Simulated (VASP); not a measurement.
# Au (Im-3m) in VASP: notebook, part 2 of 2

VASP 6.6.1. The steps go on from the part before.

**4. Single point, PBE**

Contents of INCAR:

```
PREC = Accurate
ENCUT = 500
EDIFF = 1E-6
ISMEAR = -1
SIGMA = 0.1
LREAL = F
LASPH = T
NELM = 120
ALGO = Normal
ISIF = 2
LWAVE = F
LCHARG = F
GGA = PE
NBANDS = 12
GGA_COMPAT = F
```

Contents of KPOINTS:

```
regular mesh
0
Gamma
  14 14 14
```

Contents of POSCAR:

```
Au
1.0
   -1.6513495561      1.6513495561      1.6513495561
    1.6513495561     -1.6513495561      1.6513495561
    1.6513495561      1.6513495561     -1.6513495561
Au
1
Direct
    0.0000000000      0.0000000000      0.0000000000
```

Potentials or basis: VASP PAW PBE potentials, release 64 (Au).

Started as:

```sh
cat potpaw_PBE.64/Au/POTCAR > POTCAR
mpirun -np 1 vasp_std > vasp.out
```

OUTCAR:

```text
PREC = Accurate
   ENCUT = 500
   EDIFF = 1E-6
   ISMEAR = -1
   LREAL = F
   LASPH = T
   NELM = 120
   ISIF = 2
   GGA = PE

 ion  position               nearest neighbor table
   1  0.000  0.000  0.000-

  LATTYP: Found a body centered cubic cell.
 ALAT       =     3.3026991122

  Lattice vectors:

 A1 = (  -1.6513495561,   1.6513495561,   1.6513495561)
 A2 = (   1.6513495561,  -1.6513495561,   1.6513495561)
 A3 = (   1.6513495561,   1.6513495561,  -1.6513495561)

Analysis of symmetry for initial positions (statically):
=====================================================================
 Subroutine PRICEL returns:
 Original cell was already a primitive cell.

 Routine SETGRP: Setting up the symmetry group for a
 body centered cubic supercell.

 Subroutine GETGRP returns: Found 48 space group operations
 (whereof 48 operations were pure point group operations)
 out of a pool of 48 trial point group operations.

The static configuration has the point symmetry O_h .

Analysis of symmetry for dynamics (positions and initial velocities):
=====================================================================
 Subroutine PRICEL returns:
[... 160 lines left out ...]
 Fermi energy:         8.6434793687

 k-point     1 :       0.0000    0.0000    0.0000
  band No.  band energies     occupation
      1      -0.6957      2.00000
      2       3.9976      2.00000
      3       3.9976      2.00000
      4       3.9976      2.00000
      5       5.7661      2.00000
      6       5.7661      2.00000
      7      25.0851      0.00000
      8      25.0851      0.00000
      9      25.0851      0.00000
     10      31.9262      0.00000
     11      31.9262      0.00000
     12      31.9262      0.00000
[... 331 lines left out ...]
 k-point    24 :       0.3571    0.2857   -0.0000
  band No.  band energies     occupation
      1       2.7136      2.00000
      2       3.6417      2.00000
      3       4.1515      2.00000
      4       5.8074      2.00000
      5       6.0466      2.00000
      6      11.7092      0.00000
      7      12.8773      0.00000
      8      15.1120      0.00000
      9      22.5712      0.00000
     10      28.9364      0.00000
     11      29.5889      0.00000
     12      35.3259      0.00000

 [... further k-points ...]
[... 5 lines left out ...]
  --------------------------------------------------------------------------------------
  -------------------------------------------------------------------------------------
  Total       -0.0290441     -0.0290441     -0.0290441      0.0000000      0.0000000      0.0000000
  in kB       -2.5833945     -2.5833945     -2.5833945      0.0000000      0.0000000      0.0000000
  external PRESSURE =      -2.5833945 kB  Pullay stress =       0.0000000 kB

 VOLUME and BASIS-vectors are now :
 -----------------------------------------------------------------------------
  energy-cutoff  :      500.00
  volume of cell :       18.01
      direct lattice vectors                 reciprocal lattice vectors
    -1.651349556  1.651349556  1.651349556     0.000000000  0.302782653  0.302782653
     1.651349556 -1.651349556  1.651349556     0.302782653  0.000000000  0.302782653
     1.651349556  1.651349556 -1.651349556     0.302782653  0.302782653  0.000000000

 POSITION                                       TOTAL-FORCE (eV/Angst)
 -----------------------------------------------------------------------------------
      0.00000      0.00000      0.00000         0.000000     -0.000000     -0.000000
 -----------------------------------------------------------------------------------
    total drift:                                0.000000      0.000000     -0.000000

  FREE ENERGIE OF THE ION-ELECTRON SYSTEM (eV)
  ---------------------------------------------------
  free  energy   TOTEN  =        -3.2021213852 eV

  energy  without entropy=       -3.1905684126  energy(sigma->0) =       -3.19634490
```

OSZICAR:

```text
N       E                     dE             d eps       ncg     rms          rms(c)
DAV:   1     0.483843187885E+02    0.48384E+02   -0.54483E+03  2616   0.783E+02
DAV:   2    -0.281151134193E+01   -0.51196E+02   -0.48342E+02  2940   0.182E+02
DAV:   3    -0.347774750698E+01   -0.66624E+00   -0.66583E+00  2956   0.202E+01
DAV:   4    -0.347984881315E+01   -0.21013E-02   -0.21012E-02  2856   0.131E+00
DAV:   5    -0.347986453695E+01   -0.15724E-04   -0.15723E-04  2956   0.109E-01    0.765E+00
DAV:   6    -0.321959797811E+01    0.26027E+00   -0.75599E-01  2688   0.685E+00    0.506E+00
DAV:   7    -0.320411010367E+01    0.15488E-01   -0.51123E-02  2880   0.181E+00    0.265E+00
DAV:   8    -0.320213007703E+01    0.19800E-02   -0.11109E-03  2700   0.279E-01    0.241E-01
DAV:   9    -0.320211500792E+01    0.15069E-04   -0.77262E-06  2784   0.235E-02    0.135E-02
DAV:  10    -0.320212154930E+01   -0.65414E-05   -0.32766E-06  2768   0.177E-02    0.558E-03
DAV:  11    -0.320212138518E+01    0.16412E-06   -0.70325E-08  1472   0.204E-03
   1 F= -.32021214E+01 E0= -.31963449E+01  d E =-.115530E-01
```

stdout:

```text
POSCAR found type information on POSCAR Au
 POSCAR found :  1 types and       1 ions
 scaLAPACK will be used
 LDA part: xc-table for (Slater+PW92), standard interpolation
 POSCAR, INCAR and KPOINTS ok, starting setup
 FFT: planning ... GRIDC
 FFT: planning ... GRID_SOFT
 FFT: planning ... GRID
 WAVECAR not read
 entering main loop
```

It took 10 s on 1 thread of Intel Xeon 8481C, shared host; peak memory 0.15 GiB.

Results:

| Item | Value |
| --- | --- |
| Free energy | -3.2021 eV |
| Pressure | -0.3 GPa |
| Band gap on the k mesh | zero (an odd number of electrons rules out a gap without spin polarisation) |

Caveat: spin-orbit coupling is left out, which moves the levels of the heavy elements.

**5. The runs side by side**

```csv
task,spin,cell,k mesh,gap on the mesh (eV),pressure (GPa)
single point,"non-collinear, zero start, SOC","a = 2.860 Å, angles 109.5°, 1 atom",13 × 13 × 13,-,-0.9
relaxation of cell and atoms,off,"relaxed from a = 2.803 Å, angles 109.5°, 1 atom",14 × 14 × 14,none,0.0
single point,off,"a = 2.860 Å, angles 109.5°, 1 atom",14 × 14 × 14,none,-0.3
```

Alike in all rows: level PBE; potentials or basis VASP PAW PBE potentials, release 64 (Au); cutoff (eV) 500; smearing fermi-dirac 0.1 eV.

Caveats: spin-orbit coupling is left out, which moves the levels of the heavy elements (at least some runs).

Total energies depend on the potentials used, so only differences within one code and one set of settings carry meaning.
